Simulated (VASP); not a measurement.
# BP in VASP: a series of runs, part 2 of 2

VASP 6.6.1. The steps go on from the part before.

## 5. Single point, PBE

This run uses another cell than the first one.

INCAR

```
SYSTEM = BP
  PREC = Accurate
  ENCUT = 420
  EDIFF = 1E-6
  ISMEAR = 0
  SIGMA = 0.02
  LREAL = .FALSE.
  LASPH = .TRUE.
  NELM = 120
  ALGO = Normal
  ISIF = 2
  LWAVE = .FALSE.
  LCHARG = .FALSE.
  LDIPOL = .TRUE.
  IDIPOL = 3
  DIPOL = 0.5 0.5 0.500
  GGA = PE
  NBANDS = 11
  GGA_COMPAT = .FALSE.
  NELMDL = -8
```

KPOINTS

```
Automatic mesh
0
G
  12 12 1
  0 0 0
```

POSCAR

```
BP
1.0
    3.1590000000      0.0000000000      0.0000000000
   -1.5795000000      2.7357742506      0.0000000000
    0.0000000000      0.0000000000     28.0000000000
B P
1 1
Direct
    0.3333333333      0.6666666667      0.5051071429
    0.6666666667      0.3333333333      0.4948928571
```

Potentials or basis: VASP PAW PBE potentials, release 64 (B, P).

Launch:

```bash
> cat potpaw_PBE.64/B/POTCAR potpaw_PBE.64/P/POTCAR > POTCAR
> mpirun -np 1 vasp_std > vasp.out
```

OUTCAR:

```text
SYSTEM = BP
   PREC = Accurate
   ENCUT = 420
   EDIFF = 1E-6
   ISMEAR = 0
   LREAL = .FALSE.
   LASPH = .TRUE.
   NELM = 120
   ISIF = 2
   GGA = PE
   NELMDL = -8

 ion  position               nearest neighbor table
   1  0.333  0.667  0.505-   2 1.85   2 1.85   2 1.85
   2  0.667  0.333  0.495-   1 1.85   1 1.85   1 1.85

  LATTYP: Found a hexagonal cell.
 ALAT       =     3.1590000000
 C/A-ratio  =     8.8635644191

  Lattice vectors:

 A1 = (   3.1590000000,   0.0000000000,   0.0000000000)
 A2 = (  -1.5795000000,   2.7357742506,   0.0000000000)
 A3 = (   0.0000000000,   0.0000000000,  28.0000000000)

Analysis of symmetry for initial positions (statically):
=====================================================================
 Subroutine PRICEL returns:
 Original cell was already a primitive cell.

 Routine SETGRP: Setting up the symmetry group for a
 hexagonal supercell.

 Subroutine GETGRP returns: Found  6 space group operations
 (whereof  6 operations were pure point group operations)
 out of a pool of 24 trial point group operations.

[... 173 lines left out ...]
      6       0.9228      0.00000
      7       1.0801      0.00000
      8       1.0801      0.00000
      9       1.1635      0.00000
     10       1.5728      0.00000
     11       1.6564      0.00000
[... 239 lines left out ...]
 k-point    19 :       0.3333    0.3333    0.0000
  band No.  band energies     occupation
      1     -13.9938      2.00000
      2     -11.7484      2.00000
      3     -10.1012      2.00000
      4      -4.0011      2.00000
      5      -2.9715      0.00000
      6       2.1213      0.00000
      7       4.0863      0.00000
      8       5.1124      0.00000
      9       6.0743      0.00000
     10       6.7616      0.00000
     11       7.0042      0.00000

------------------------ aborting loop because EDIFF is reached ----------------------------------------

 vacuum level on the upper side and lower side of the slab       (xc-potential included)         0.028        -0.043

  FORCE on cell =-STRESS in cart. coord.  units (eV):
  Direction    XX          YY          ZZ          XY          YZ          ZX
  --------------------------------------------------------------------------------------
  -------------------------------------------------------------------------------------
  Total        1.3679962      1.3679962     -0.2268695      0.0000000      0.0000000     -0.0000000
  in kB        9.0574837      9.0574837     -1.5021000      0.0000000      0.0000000     -0.0000000
  external PRESSURE =       5.5376224 kB  Pullay stress =       0.0000000 kB

 VOLUME and BASIS-vectors are now :
 -----------------------------------------------------------------------------
  energy-cutoff  :      420.00
  volume of cell :      241.98
      direct lattice vectors                 reciprocal lattice vectors
     3.159000000  0.000000000  0.000000000     0.316555872  0.182763618  0.000000000
    -1.579500000  2.735774251  0.000000000     0.000000000  0.365527236  0.000000000
     0.000000000  0.000000000 28.000000000     0.000000000  0.000000000  0.035714286

 POSITION                                       TOTAL-FORCE (eV/Angst)
 -----------------------------------------------------------------------------------
     -0.00000      1.82385     14.14300         0.000000      0.000000     -0.778956
      1.57950      0.91192     13.85700        -0.000000     -0.000000      0.778956
 -----------------------------------------------------------------------------------
    total drift:                                0.000000      0.000000      0.000085

  FREE ENERGIE OF THE ION-ELECTRON SYSTEM (eV)
  ---------------------------------------------------
  free  energy   TOTEN  =       -12.0385031423 eV

  energy  without entropy=      -12.0385031423  energy(sigma->0) =      -12.03850314

 vacuum level on the upper side and lower side of the slab         1.194         1.121
```

stdout:

```text
POSCAR found type information on POSCAR B P
 POSCAR found :  2 types and       2 ions
 scaLAPACK will be used
 LDA part: xc-table for (Slater+PW92), standard interpolation
 POSCAR, INCAR and KPOINTS ok, starting setup
 FFT: planning ... GRIDC
 FFT: planning ... GRID_SOFT
 FFT: planning ... GRID
 WAVECAR not read
 entering main loop
```

Wall time 36 s (1 thread of Intel Xeon 6975P-C (Granite Rapids), shared host); peak memory 0.31 GiB.

Results:

```yaml
Free_energy: -12.0385 eV
Largest_force: 0.779 eV/Å
Band_gap_on_the_k_mesh: 1.03 eV
```

Forces in eV/Å, atoms in the order of the input:
```
B    0.000  0.000 -0.779
P    0.000  0.000  0.779
```

Levels at points of the mesh, in eV from the valence-band top:
| k point | band 2 | band 3 | band 4 | band 5 | band 6 | band 7 |
| --- | --- | --- | --- | --- | --- | --- |
| (0.00, 0.00, 0.00) | -4.18 | -1.16 | -1.16 | 3.43 | 4.92 | 5.08 |
| (0.50, 0.00, 0.00) | -8.21 | -3.26 | -1.00 | 1.44 | 3.29 | 8.04 |

## 6. Single point, PBE

This run uses another cell than the first one.

INCAR

```
SYSTEM = BP
PREC = Accurate ; ENCUT = 420
EDIFF = 1E-6 ; ISMEAR = 0
SIGMA = 0.02 ; LREAL = .FALSE.
LASPH = .TRUE. ; NELM = 120
ALGO = Normal ; ISIF = 2
LWAVE = .FALSE. ; LCHARG = .TRUE.
LDIPOL = .TRUE. ; IDIPOL = 3
DIPOL = 0.5 0.5 0.500 ; GGA = PE
LELF = .TRUE. ; LVHAR = .TRUE.
LVACPOTAV = .TRUE. ; NBANDS = 11
GGA_COMPAT = .FALSE. ; NELMDL = -8
```

KPOINTS is that of step 5.

POSCAR

```
BP
1.0
    3.1590000000      0.0000000000      0.0000000000
   -1.5795000000      2.7357742506      0.0000000000
    0.0000000000      0.0000000000     28.0000000000
B P
1 1
Direct
    0.3333333333      0.6666666667      0.5101964286
    0.6666666667      0.3333333333      0.4898035714
```

Potentials or basis: VASP PAW PBE potentials, release 64 (B, P).

Launch:

```bash
> cat potpaw_PBE.64/B/POTCAR potpaw_PBE.64/P/POTCAR > POTCAR
> mpirun -np 1 vasp_std > vasp.out
```

Run time: 37 s. Hardware: 1 thread of Intel Xeon 6975P-C (Granite Rapids), shared host; peak memory 0.32 GiB.

The run converged. Its results:

```yaml
Free_energy: -11.6227 eV
Largest_force: 2.322 eV/Å
Band_gap_on_the_k_mesh: 1.29 eV (least direct gap 1.31 eV)
```

Forces in eV/Å, atoms in the order of the input:
```
B    0.000  0.000 -2.322
P    0.000  0.000  2.322
```

Levels at points of the mesh, in eV from the valence-band top:
```
           k point  band 1  band 2  band 3  band 4  band 5  band 6  band 7  band 8  band 9
(0.00, 0.00, 0.00)  -12.97   -3.87    0.00    0.00    2.78    5.08    5.33    5.68    5.71
(0.50, 0.00, 0.00)   -9.91   -7.44   -2.17   -0.85    1.43    3.94    7.61    8.75    9.55
```

## 7. The runs side by side

| cell | gap on the mesh (eV) | largest force (eV/Å) |
| --- | --- | --- |
| a = 3.097, b = 3.097, c = 28.000 Å, angles 90.0, 90.0, 120.0°, 2 atoms, atomic positions A | 1.16 | 1.24 |
| a = 3.097, b = 3.097, c = 28.000 Å, angles 90.0, 90.0, 120.0°, 2 atoms, atomic positions B | 0.45 | 3.39 |
| a = 3.097, b = 3.097, c = 28.000 Å, angles 90.0, 90.0, 120.0°, 2 atoms, atomic positions C | none | 4.53 |
| a = 3.159, b = 3.159, c = 28.000 Å, angles 90.0, 90.0, 120.0°, 2 atoms, atomic positions D | 1.03 | 0.78 |
| a = 3.159, b = 3.159, c = 28.000 Å, angles 90.0, 90.0, 120.0°, 2 atoms, atomic positions E | 1.29 | 2.32 |

Alike in all rows: task single point; level PBE; potentials or basis VASP PAW PBE potentials, release 64 (B, P); no spin polarisation; k mesh 12 × 12 × 1; cutoff (eV) 420; smearing gaussian 0.02 eV.

Caveats: semilocal functionals underestimate gaps, and a narrow one can read as zero (at least some runs).

Total energies depend on the potentials used, so only differences within one code and one set of settings carry meaning.
